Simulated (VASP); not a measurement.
Crystal: BeCo.

```
CELL_PARAMETERS angstrom
2.59280 0.00000 0.00000
0.00000 2.59280 0.00000
0.00000 0.00000 2.59280
ATOMIC_POSITIONS crystal
Be 0.00000 0.00000 0.00000
Co 0.50000 0.50000 0.50000
```

* Program: VASP 6.6.1
* Task: relaxation of cell and atoms
* Functional: LDA
* Potentials or basis: VASP PAW LDA potentials, release 64 (Be, Co)
* Cutoff: 600 eV
* k mesh: 16 × 16 × 16
* Occupations: gaussian, width 0.1 eV
* Spin: collinear spin, ferromagnetic start
* Starting moments: [0.0, 0.47] μB

At the start: pressure -12.7 GPa; volume 8.72 Å³/atom.

**Question.** How do energy, volume and symmetry change on relaxing?

**Answer.** Over 3 steps the energy falls by 22.2 meV/atom and the volume is 8.18 Å³/atom (-6.1 %); space group Pm-3m (No. 221, to 0.1 Å) before and after; moment 0.30 μB per cell.

The path:
| step | energy change (eV) | largest force (eV/Å) | pressure (GPa) | volume (Å³) |
| --- | --- | --- | --- | --- |
| 1 | 0.0000 | 0.0000 | -12.67 | 17.43 |
| 2 | -0.0266 | 0.0000 | 9.56 | 15.75 |
| 3 | -0.0444 | 0.0000 | -0.03 | 16.37 |

Final structure:
```
Be Co
1.0
     2.53908    0.00000    0.00000
     0.00000    2.53908    0.00000
     0.00000    0.00000    2.53908
Be Co
1 1
Direct
  0.00000 0.00000 0.00000
  0.50000 0.50000 0.50000
```

Run time: the LDA cell relaxation behind this (2 atoms in its input) took 98 s of wall time on one MPI rank of AMD EPYC 9R45 (Zen 5). Launch command: `mpirun -np 1 vasp_std > vasp.out`. The host was shared, so the time is rough.
